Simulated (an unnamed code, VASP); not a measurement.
**Two plane-wave programs on InSe**

```
In Se
1.0
     5.74189   -2.06238   -0.13064
     5.74189    2.06238   -0.13064
    -1.66235    0.00000    5.46037
In Se
2 2
Direct
  0.88911 0.87897 0.03345
  0.11089 0.12103 0.96655
  0.66949 0.64995 0.69850
  0.33051 0.35005 0.30150
```

Change from the starting cell: mode 4 frozen in at -0.108 Å and mode 10 at -0.040 Å (largest displacements).

Alike in both runs: task single point; functional PBE; k mesh 8 × 8 × 6; occupations gaussian, width 0.05 eV; no spin polarisation.

|  | VASP | unnamed code |
| --- | --- | --- |
| version | VASP 6.6.1 | unnamed code |
| potentials or method | VASP PAW PBE potentials, release 64 (In_d, Se) | scalar-relativistic, plane waves, PAW |
| plane-wave cutoff (eV) | 520 | 420 |
| valence electrons in the cell | 38 | 58 |

VASP gave:

```
gap on the k mesh at the Fermi level (eV)                     : 1.10
least direct gap on the mesh (eV)                             : 1.23
pressure (GPa)                                                : 0.4
traceless stress, the component that is largest in VASP (GPa) : -1.02
rms of the force components (eV/Å)                            : 0.161
```

Q: Estimate the unnamed code's values.

A: gap on the k mesh at the Fermi level (eV): 1.11; least direct gap on the mesh (eV): 1.24; pressure (GPa): 0.4; traceless stress, the component that is largest in VASP (GPa): -1.01; rms of the force components (eV/Å): 0.160.

Atom by atom the forces differ by 0.008 eV/Å (rms over components). With one functional, cell and mesh, what is left measures potentials, basis and numerics. VASP's potentials hold 38 valence electrons a cell and the unnamed code's 58, so a difference there can come from the potentials and not from the codes.

How long it took:

- unnamed code: 44 s of wall time on 2 threads of an Arm Neoverse N1, started by `dft run input.yaml --threads 2 --pin off --max-ram 4096MiB --backend cpu --events-out ev --progress --plain --runs-dir out`.

Each time is that of a single run on a host shared with other jobs, which can slow it. A run may also have computed things that aren't shown. The unnamed code was a development build.
